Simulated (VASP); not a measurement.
# Ba3SrTi4O12 (Cmmm) in VASP: single point with PBEsol

Aim: the single point of Ba3SrTi4O12 with PBEsol.

Everything below comes from runs of VASP 6.6.1. Logs are shortened: lines on timing, memory, paths and dates and some standing lists are left out, and cuts for length are marked.

## (1) The cell of the first run

It takes space group Cmmm (No. 65, orthorhombic). Conventional cell: a = 7.899 Å, b = 11.176 Å, c = 5.588 Å, α = 90.00°, β = 90.00°, γ = 90.00°. Ba (site symmetry m2m) has 12 O at 2.79 to 2.82 Å and 8 Ti at 3.42 to 3.43 Å within 3.7 Å. Within 3.7 Å of Ba (site symmetry mmm) lie 12 O at 2.79 to 2.80 Å and 8 Ti at 3.42 to 3.43 Å. Within 3.6 Å of Sr (site symmetry mmm) lie 12 O at 2.76 to 2.79 Å and 8 Ti at 3.41 to 3.42 Å. Within 2.6 Å of Ti (site symmetry 2mm) lie 6 O at 1.96 to 1.99 Å. Within 2.6 Å of Ti (site symmetry 2/m) lie 6 O at 1.97 to 1.98 Å. O (site symmetry mmm) has 2 Ti at 1.99 Å within 2.6 Å. Within 2.6 Å of O (site symmetry m2m) lie 2 Ti at 1.97 Å. Within 2.6 Å of O (site symmetry mmm) lie 2 Ti at 1.96 Å.

## (2) Single point, PBEsol

Contents of INCAR:

```
SYSTEM = Ba3SrTi4O12
PREC     = Accurate       ! precision mode
ENCUT    = 600            ! plane-wave cutoff, eV
EDIFF    = 1E-6           ! SCF threshold, eV
ISMEAR   = 0              ! smearing method
SIGMA    = 0.02           ! smearing width, eV
LREAL    = .False.        ! projectors in reciprocal space
LASPH    = .True.         ! aspherical terms in the spheres
NELM     = 120            ! most SCF steps
ALGO     = Normal         ! electronic algorithm
ISIF     = 2              ! what is computed and relaxed
LWAVE    = .False.        ! write WAVECAR
LCHARG   = .False.        ! write CHGCAR
GGA      = PS             ! functional
NBANDS   = 96             ! bands
GGA_COMPAT= .False.
```

Contents of KPOINTS:

```
regular mesh
0
Gamma
  6 4 4
  0 0 0
```

Contents of POSCAR:

```
Ba3SrTi4O12
1.0
   -3.9514686806      0.0000000000     -3.9514686806
    3.9512614141     -3.9492774330     -3.9512614141
   -3.9512614141     -3.9492774330      3.9512614141
Ba Sr Ti O
3 1 4 12
Direct
    0.5000000000      0.2504197572      0.7495802428
    0.5000000000      0.7495802428      0.2504197572
    0.0000000000      0.5000000000      0.5000000000
    0.0000000000      0.0000000000      0.0000000000
    0.5000000000      0.7522013286      0.7522013286
    0.5000000000      0.2477986714      0.2477986714
    0.0000000000      0.0000000000      0.5000000000
    0.0000000000      0.5000000000      0.0000000000
    0.5000000000      0.5000000000      0.5000000000
    0.0000000000      0.2497286173      0.7502713827
    0.5000000000      0.0000000000      0.0000000000
    0.0000000000      0.7502713827      0.2497286173
    0.7518284195      0.8776840918      0.6295025368
    0.2481715805      0.6295025368      0.8776840918
    0.7518284195      0.3704974632      0.1223159082
    0.2481715805      0.1223159082      0.3704974632
    0.7518284195      0.6295025368      0.8776840918
    0.7518284195      0.1223159082      0.3704974632
    0.2481715805      0.8776840918      0.6295025368
    0.2481715805      0.3704974632      0.1223159082
```

Potentials or basis: VASP PAW PBE potentials, release 64 (Ba_sv, Sr_sv, Ti_sv, O).

Launch:

```sh
$ cat potpaw_PBE.64/Ba_sv/POTCAR potpaw_PBE.64/Sr_sv/POTCAR potpaw_PBE.64/Ti_sv/POTCAR potpaw_PBE.64/O/POTCAR > POTCAR
$ mpirun -np 1 vasp_std > vasp.out
```

OUTCAR:

```text
SYSTEM = Ba3SrTi4O12
   PREC = Accurate
   ENCUT = 600
   EDIFF = 1E-6
   ISMEAR = 0
   LREAL = .False.
   LASPH = .True.
   NELM = 120
   ISIF = 2
   GGA = PS

 ion  position               nearest neighbor table
   1  0.500  0.250  0.750-  15 2.79  20 2.79  19 2.79  13 2.79   9 2.79  10 2.79  10 2.79  11 2.80
                            14 2.82  16 2.82  17 2.82  18 2.82   5 3.42   6 3.42   7 3.42   7 3.42
   2  0.500  0.750  0.250-  14 2.79  17 2.79  16 2.79  18 2.79   9 2.79  12 2.79  12 2.79  11 2.80
                            15 2.82  19 2.82  20 2.82  13 2.82   5 3.42   6 3.42   7 3.42   7 3.42
   3  0.000  0.500  0.500-   9 2.79   9 2.79  12 2.80  10 2.80  14 2.80  15 2.80  16 2.80  17 2.80
                            18 2.80  19 2.80  20 2.80  13 2.80   7 3.42   8 3.42   7 3.42   8 3.42
   4  0.000  0.000  0.000-  13 2.76  14 2.76  15 2.76  16 2.76  17 2.76  18 2.76  19 2.76  20 2.76
                            10 2.79  12 2.79  11 2.79  11 2.79   5 3.41   5 3.41   6 3.41   6 3.41
   5  0.500  0.752  0.752-  11 1.96  13 1.98  14 1.98  17 1.98  19 1.98   9 1.99   4 3.41   4 3.41
                             1 3.42   2 3.42   1 3.43   2 3.43   3 3.43   3 3.43
   6  0.500  0.248  0.248-  11 1.96  15 1.98  16 1.98  18 1.98  20 1.98   9 1.99   4 3.41   4 3.41
                             1 3.42   2 3.42   2 3.43   1 3.43   3 3.43   3 3.43
   7  0.000  0.000  0.500-  10 1.97  12 1.97  13 1.98  16 1.98  18 1.98  19 1.98   3 3.42   4 3.42
                             4 3.42   3 3.42   1 3.42   2 3.42   1 3.42   2 3.42
   8  0.000  0.500  0.000-  10 1.97  12 1.97  14 1.98  15 1.98  17 1.98  20 1.98   3 3.42   4 3.42
                             3 3.42   4 3.42   1 3.42   2 3.42   1 3.42   2 3.42
   9  0.500  0.500  0.500-   5 1.99   6 1.99   1 2.79   2 2.79   3 2.79   3 2.79
  10  0.000  0.250  0.750-   7 1.97   8 1.97   4 2.79   1 2.79   1 2.79   3 2.80
  11  0.500  0.000  0.000-   5 1.96   6 1.96   4 2.79   4 2.79   1 2.80   2 2.80
  12  0.000  0.750  0.250-   7 1.97   8 1.97   4 2.79   2 2.79   2 2.79   3 2.80
  13  0.752  0.878  0.630-   5 1.98   7 1.98   4 2.76   1 2.79   3 2.80   2 2.82
  14  0.248  0.630  0.878-   5 1.98   8 1.98   4 2.76   2 2.79   3 2.80   1 2.82
  15  0.752  0.370  0.122-   6 1.98   8 1.98   4 2.76   1 2.79   3 2.80   2 2.82
  16  0.248  0.122  0.370-   6 1.98   7 1.98   4 2.76   2 2.79   3 2.80   1 2.82
  17  0.752  0.630  0.878-   5 1.98   8 1.98   4 2.76   2 2.79   3 2.80   1 2.82
  18  0.752  0.122  0.370-   6 1.98   7 1.98   4 2.76   2 2.79   3 2.80   1 2.82
  19  0.248  0.878  0.630-   5 1.98   7 1.98   4 2.76   1 2.79   3 2.80   2 2.82
  20  0.248  0.370  0.122-   6 1.98   8 1.98   4 2.76   1 2.79   3 2.80   2 2.82

  LATTYP: Found a base centered orthorhombic cell.
 ALAT       =     7.8985548660
 B/A-ratio  =     1.4149240146
 C/A-ratio  =     0.7074991178

  Lattice vectors:

 A1 = (   3.9512614141,  -3.9492774330,  -3.9512614141)
 A2 = (  -3.9512614141,  -3.9492774330,   3.9512614141)
 A3 = (  -3.9514686806,   0.0000000000,  -3.9514686806)

Analysis of symmetry for initial positions (statically):
=====================================================================
 Subroutine PRICEL returns:
 Original cell was already a primitive cell.

 Routine SETGRP: Setting up the symmetry group for a
 base centered orthorhombic supercell.

 Subroutine GETGRP returns: Found  8 space group operations
 (whereof  8 operations were pure point group operations)
 out of a pool of  8 trial point group operations.

The static configuration has the point symmetry D_2h.

Analysis of symmetry for dynamics (positions and initial velocities):
=====================================================================
 Subroutine PRICEL returns:
 Original cell was already a primitive cell.

 Routine SETGRP: Setting up the symmetry group for a
 base centered orthorhombic supercell.

 Subroutine GETGRP returns: Found  8 space group operations
 (whereof  8 operations were pure point group operations)
 out of a pool of  8 trial point group operations.

The dynamic configuration has the point symmetry D_2h.

 Subroutine INISYM returns: Found  8 space group operations
 (whereof  8 operations are pure point group operations),
 and found     1 'primitive' translations

----------------------------------------------------------------------------------------

                                     Primitive cell

  volume of cell :     246.6448

  direct lattice vectors                    reciprocal lattice vectors
    -3.951468681  0.000000000 -3.951468681    -0.126535230  0.000000000 -0.126535230
     3.951261414 -3.949277433 -3.951261414     0.063270934 -0.126605438 -0.063270934
    -3.951261414 -3.949277433  3.951261414    -0.063270934 -0.126605438  0.063270934

  length of vectors
     5.588220599  6.842640263  6.842640263     0.178947839  0.155033413  0.155033413

  position of ions in fractional coordinates (direct lattice)
     0.500000000  0.250419757  0.749580243
     0.500000000  0.749580243  0.250419757
     0.000000000  0.500000000  0.500000000
     0.000000000  0.000000000  0.000000000
     0.500000000  0.752201329  0.752201329
     0.500000000  0.247798671  0.247798671
[... 12 lines left out ...]
     0.248171580  0.877684092  0.629502537
     0.248171580  0.370497463  0.122315908

  ion indices of the primitive-cell ions
   primitive index   ion index
                 1           1
                 2           2
                 3           3
                 4           4
                 5           5
                 6           6
[... 12 lines left out ...]
                19          19
                20          20

----------------------------------------------------------------------------------------

 KPOINTS: regular mesh

Automatic generation of k-mesh.
 Grid dimensions read from file:
 generate k-points for:    6    4    4

 Generating k-lattice:

  Cartesian coordinates                     Fractional coordinates (reciprocal lattice)
    -0.021089205  0.000000000 -0.021089205     0.166666667  0.000000000  0.000000000
     0.015817733 -0.031651360 -0.015817733     0.000000000  0.250000000  0.000000000
    -0.015817733 -0.031651360  0.015817733     0.000000000  0.000000000  0.250000000

  Length of vectors
     0.029824640  0.038758353  0.038758353

  Shift w.r.t. Gamma in fractional coordinates (k-lattice)
     0.000000000  0.000000000  0.000000000

 Subroutine IBZKPT returns following result:
 ===========================================

 Found     28 irreducible k-points:

 Following reciprocal coordinates:
            Coordinates               Weight
  0.000000  0.000000  0.000000      1.000000
  0.166667  0.000000  0.000000      2.000000
  0.333333  0.000000  0.000000      2.000000
  0.500000  0.000000  0.000000      1.000000
  0.000000  0.250000  0.000000      4.000000
  0.166667  0.250000  0.000000      8.000000
[... 16 lines left out ...]
  0.333333 -0.250000  0.250000      4.000000
  0.500000 -0.250000  0.250000      2.000000
 [... further k-points ...]
   k-points           NKPTS =     28   k-points in BZ     NKDIM =     28   number of bands    NBANDS=     96
   number of dos      NEDOS =    301   number of ions     NIONS =     20
   total plane-waves  NPLWV = 150528
   dimension x,y,z NGX =    48 NGY =   56 NGZ =   56
   dimension x,y,z NGXF=    96 NGYF=  112 NGZF=  112
   ions per type =               3   1   4  12
   NGX,Y,Z   is equivalent  to a cutoff of  14.28, 13.61, 13.61 a.u.
   NGXF,Y,Z  is equivalent  to a cutoff of  28.56, 27.21, 27.21 a.u.
 SYSTEM =  Ba3SrTi4O12
   PREC   = accura    normal or accurate (medium, high low for compatibility)
   ISTART =      0    job   : 0-new  1-cont  2-samecut
   ICHARG =      2    charge: 1-file 2-atom 10-const
   ISPIN  =      1    spin polarized calculation?
   LNONCOLLINEAR =      F non collinear calculations
   LSORBIT =      F    spin-orbit coupling
   LASPH  =      T    aspherical Exc in radial PAW
   ENCUT  =  600.0 eV  44.10 Ry    6.64 a.u.  11.16 13.67 13.67*2*pi/ulx,y,z
   NELM   =    120;   NELMIN=  2; NELMDL= -5     # of ELM steps
   EDIFF  = 0.1E-05   stopping-criterion for ELM
   LREAL  =      F    real-space projection
   EDIFFG = 0.1E-04   stopping-criterion for IOM
   NSW    =      0    number of steps for IOM
   IBRION =     -1    ionic relax: 0-MD 1-quasi-New 2-CG
   NFREE  =      0    steps in history (QN), initial steepest desc. (CG)
   ISIF   =      2    stress and relaxation
   ISYM   =      2    0-nonsym 1-usesym 2-fastsym
   POTIM  = 0.5000    time-step for ionic-motion
   TEBEG  =    0.0;   TEEND  =   0.0 temperature during run
   PSTRESS=    0.0 pullay stress
   NELECT =     160.0000    total number of electrons
   NUPDOWN=      -1.0000    fix difference up-down
   EMIN   =  10.00;   EMAX   =-10.00  energy-range for DOS
   EFERMI =   0.00;   METHOD = LEGACY
   ISMEAR =     0;   SIGMA  =   0.02  broadening in eV -4-tet -1-fermi 0-gaus
   EFERMI_NEDOS =   21; number of points for ismear=-14 and -15
   IALGO  =     38    algorithm
   IMIX   =      4    mixing-type and parameters
     AMIX     =   0.40;   BMIX     =  1.00
     AMIX_MAG =   1.60;   BMIX_MAG =  1.00
  volume/ion in A,a.u.               =      12.33        83.22
  Fermi-wavevector in a.u.,A,eV,Ry     =   1.417177  2.678077 27.325824  2.008391
  Thomas-Fermi vector in A             =   2.538435
   LORBIT       =      0    0 simple, 1 ext, 2 COOP (PROOUT), +10 PAW based schemes
   GGA     = PS    functional components
   LHFCALC =     F    Hartree Fock is set to
   AEXX    =    0.0000 exact exchange contribution
   IVDW    =     0    specifies the selected vdW correction
   LEPSILON=     F    determine dielectric tensor
   LRPA    =     F    only Hartree local field effects (RPA)
 non-spin polarized calculation
 Gauss-broadening in eV      SIGMA  =   0.02
  energy-cutoff  :      600.00
  volume of cell :      246.64
 maximum number of plane-waves:      8276
 NGX is ok and might be reduce to    48

 number of electron     160.0000004 magnetization

 Free energy of the ion-electron system (eV)
  ---------------------------------------------------
  ext. energy  EPLUGINS =         0.00000000
  ---------------------------------------------------
  free energy    TOTEN  =      -167.90734371 eV

  energy without entropy =     -167.90734371  energy(sigma->0) =     -167.90734371

 E-fermi :   4.0622     XC(G=0): -11.6336

 val. band max:        3.9376561448   @ k =   0.0000   0.5000   0.5000
 cond. band min:       5.6964135561   @ k =   0.0000   0.0000   0.0000
 fundamental gap:      1.7587574113
 Fermi energy:         4.0622166561

 k-point     1 :       0.0000    0.0000    0.0000
  band No.  band energies     occupation
      1     -52.3063      2.00000
      2     -52.3043      2.00000
      3     -52.3032      2.00000
      4     -52.3026      2.00000
      5     -28.7251      2.00000
      6     -28.7147      2.00000
[... 84 lines left out ...]
     91       7.8321      0.00000
     92       8.0315      0.00000

 k-point     2 :       0.1667    0.0000    0.0000
  band No.  band energies     occupation
      1     -52.3062      2.00000
      2     -52.3043      2.00000
      3     -52.3033      2.00000
      4     -52.3026      2.00000
      5     -28.7245      2.00000
      6     -28.7142      2.00000
[... 2174 lines left out ...]
     91       7.9501      0.00000
     92       7.9621      0.00000

 [... further k-points ...]

 [bands above 92 left out]

------------------------ aborting loop because EDIFF is reached ----------------------------------------

  FORCE on cell =-STRESS in cart. coord.  units (eV):
  Direction    XX          YY          ZZ          XY          YZ          ZX
  --------------------------------------------------------------------------------------
  -------------------------------------------------------------------------------------
  Total        2.3842742      2.3511538      2.3842742      0.0000000      0.0000000      0.0082651
  in kB       15.4879820     15.2728355     15.4879820      0.0000000      0.0000000      0.0536893
  external PRESSURE =      15.4162665 kB  Pullay stress =       0.0000000 kB

 VOLUME and BASIS-vectors are now :
 -----------------------------------------------------------------------------
  energy-cutoff  :      600.00
  volume of cell :      246.64
      direct lattice vectors                 reciprocal lattice vectors
    -3.951468681  0.000000000 -3.951468681    -0.126535230  0.000000000 -0.126535230
     3.951261414 -3.949277433 -3.951261414     0.063270934 -0.126605438 -0.063270934
    -3.951261414 -3.949277433  3.951261414    -0.063270934 -0.126605438  0.063270934

 POSITION                                       TOTAL-FORCE (eV/Angst)
 -----------------------------------------------------------------------------------
     -3.94805     -3.94928     -0.00342         0.003917      0.000000     -0.003917
     -0.00342     -3.94928     -3.94805        -0.003917      0.000000      0.003917
      0.00000     -3.94928      0.00000        -0.000000     -0.000000      0.000000
      0.00000      0.00000      0.00000        -0.000000     -0.000000      0.000000
     -1.97573     -5.94130     -1.97573        -0.000000     -0.007587      0.000000
     -1.97573     -1.95725     -1.97573        -0.000000      0.007587      0.000000
[... 12 lines left out ...]
     -0.00001     -5.95230     -1.96127        -0.000094     -0.021131      0.024187
     -0.00001     -1.94626     -1.96127        -0.000094      0.021131      0.024187
 -----------------------------------------------------------------------------------
    total drift:                               -0.000000      0.000000      0.000000

  FREE ENERGIE OF THE ION-ELECTRON SYSTEM (eV)
  ---------------------------------------------------
  free  energy   TOTEN  =      -167.9073437141 eV

  energy  without entropy=     -167.9073437141  energy(sigma->0) =     -167.90734371
```

Run time: 26 min. Hardware: 1 thread of Intel Xeon 8259CL, shared host; peak memory 0.84 GiB.

What came out:

| Property | Result |
| --- | --- |
| Free energy | -167.9073 eV |
| Pressure | 1.5 GPa |
| Largest force | 0.036 eV/Å |
| Band gap on the k mesh | 1.76 eV (least direct gap 1.86 eV) |

Forces on the atoms (eV/Å):
```
Ba   0.004  0.000 -0.004
Ba  -0.004  0.000  0.004
Ba   0.000  0.000  0.000
Sr   0.000  0.000  0.000
Ti   0.000 -0.008  0.000
Ti   0.000  0.008  0.000
Ti   0.000  0.000  0.000
Ti   0.000  0.000  0.000
O    0.000  0.000  0.000
O   -0.025  0.000  0.025
O    0.000  0.000  0.000
O    0.025  0.000 -0.025
O   -0.024 -0.021  0.000
O    0.024 -0.021  0.000
O   -0.024  0.021  0.000
O    0.024  0.021  0.000
O    0.000 -0.021 -0.024
O    0.000  0.021 -0.024
O    0.000 -0.021  0.024
O    0.000  0.021  0.024
```

Caveat: the PAW data sets were made with another functional, which shifts forces and pressure a little; spin-orbit coupling is left out, which moves the levels of the heavy elements. A k mesh can miss the band edges.
